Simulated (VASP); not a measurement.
A run of VASP 6.6.1 is set up as follows.

File INCAR:

```
PREC = Accurate
ENCUT = 600
EDIFF = 1E-6
ISMEAR = 0
SIGMA = 0.05
LREAL = F
LASPH = T
NELM = 200
ALGO = Normal
ISIF = 2
LWAVE = F
LCHARG = T
ISPIN = 2
MAGMOM = 0.69 0.69 0.45 0.45
LORBIT = 11
NUPDOWN = 2.2
LMAXMIX = 4
LDAU = T
LDAUTYPE = 2
LDAUL = 2 -1
LDAUU = 4 0
LDAUJ = 0 0
LDAUPRINT = 1
GGA = CA
LELF = T
LVHAR = T
NBANDS = 29
GGA_COMPAT = F
```

KPOINTS

```
regular mesh
0
Gamma
  7 7 4
```

POSCAR

```
CuO
1.0
    2.3418496200     -1.7112997200      0.0000000000
    2.3418496200      1.7112997200      0.0000000000
   -0.8500298600      0.0000000000      5.0578691900
Cu O
2 2
Direct
    0.0000000000      0.5000000000      0.0000000000
    0.5000000000      0.0000000000      0.5000000000
    0.5816000000      0.4184000000      0.2500000000
    0.4184000000      0.5816000000      0.7500000000
```

Potentials or basis: VASP PAW LDA potentials, release 64 (Cu, O).

Launch:

```sh
$ cat potpaw_LDA.64/Cu/POTCAR potpaw_LDA.64/O/POTCAR > POTCAR
$ mpirun -np 1 vasp_std > vasp.out
```

What does it give for the pressure?

-8.6 GPa.

Predict the largest force.

0.226 eV/Å.

Forces on the atoms (eV/Å):
```
Cu   0.000  0.000  0.000
Cu   0.000  0.000  0.000
O    0.000  0.226  0.000
O    0.000 -0.226  0.000
```

Caveat: the cell stands under tension; the total moment is fixed, so each spin has its own Fermi level and the state may be an excited one. The state reached can hang on the start; a lower one may exist.

Run time: the LDA+U single point behind this (4 atoms in its input) took 3.6 min (wall time) on one MPI rank of virtual AMD Turin. The host was shared, so the time is rough.
